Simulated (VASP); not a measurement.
Crystal: I.

```
CELL_PARAMETERS angstrom
3.30000 0.00000 0.00000
0.00000 3.30000 0.00000
0.00000 0.00000 3.30000
ATOMIC_POSITIONS crystal
I 0.00000 0.00000 0.00000
```

| Property | Result |
| --- | --- |
| Program | VASP 6.6.1 |
| Task | relaxation of cell and atoms |
| Functional | PBE |
| Potentials or basis | VASP PAW PBE potentials, release 64 (I) |
| Cutoff | 600 eV |
| k mesh | 13 × 13 × 13 |
| Occupations | fermi-dirac, width 0.02 eV |
| Spin | no spin polarisation |

At the start: pressure 4.8 GPa; volume 35.94 Å³/atom.

**Question.** How do energy, volume and symmetry change on relaxing?

**Answer.** Over 3 steps the energy falls by 71.1 meV/atom and the volume is 41.43 Å³/atom (+15.3 %); space group Pm-3m (No. 221, to 0.1 Å) before and after.

Step by step:
```
step  energy change (eV)  largest force (eV/Å)  pressure (GPa)  volume (Å³)
   1              0.0000                0.0000            4.81        35.94
   2             -0.0709                0.0000           -0.20        41.84
   3             -0.0711                0.0000           -0.01        41.43
```

Final structure:
```xyz
1
Lattice="3.4603 0.0000 0.0000 0.0000 3.4603 0.0000 0.0000 0.0000 3.4603" Properties=species:S:1:pos:R:3 pbc="T T T"
I     0.0000    0.0000    0.0000
```

Caveat: the volume moved by over 15 % at a fixed basis, so the end points are rough; an odd number of electrons without spin polarisation forces a metal; a magnetic or distorted state may lie lower.

Cost: the PBE cell relaxation behind this needed 19 s of wall time on one MPI rank of Intel Xeon 6975P-C (Granite Rapids). The command was `mpirun -np 1 vasp_std > vasp.out`. The host was shared with other jobs, which can slow a run.
